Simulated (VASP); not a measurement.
A run of VASP 6.6.1 is set up as follows.

The input INCAR:

```
SYSTEM = SiCl5
ALGO = Normal
EDIFF = 1E-6
ENCUT = 500
GGA = PE
GGA_COMPAT = .FALSE.
ISIF = 2
ISMEAR = 0
LASPH = .TRUE.
LCHARG = .TRUE.
LELF = .TRUE.
LREAL = .FALSE.
LVHAR = .TRUE.
LWAVE = .FALSE.
NBANDS = 28
NELM = 120
PREC = Accurate
SIGMA = 0.2
```

Contents of KPOINTS:

```
k-points
0
G
  4 4 4
  0 0 0
```

Contents of POSCAR:

```
SiCl5
1.0
    0.0000000000      4.0231481611      4.0231481611
    4.0231481611      0.0000000000      4.0231481611
    4.0231481611      4.0231481611      0.0000000000
Si Cl
1 5
Direct
    0.0000000000      0.0000000000      0.0000000000
    0.7500000000      0.7500000000      0.7500000000
    0.3750369577      0.3750369577      0.8748891268
    0.3750369577      0.8748891268      0.3750369577
    0.8748891268      0.3750369577      0.3750369577
    0.3750369577      0.3750369577      0.3750369577
```

Potentials or basis: VASP PAW PBE potentials, release 64 (Si, Cl).

Command:

```sh
$ cat potpaw_PBE.64/Si/POTCAR potpaw_PBE.64/Cl/POTCAR > POTCAR
$ mpirun -np 1 vasp_std > vasp.out
```

(1) Predict the largest force.

(2) Predict the band gap on the k mesh.

Answers

(1) 0.057 eV/Å.

(2) zero (an odd number of electrons rules out a gap without spin polarisation).

Caveat: an odd number of electrons without spin polarisation forces a metal; a magnetic or distorted state may lie lower.

Time and hardware: the PBE single point behind this (6 atoms in its input) took 37 s on one MPI rank of Intel Xeon 8481C. The host was shared with other jobs.
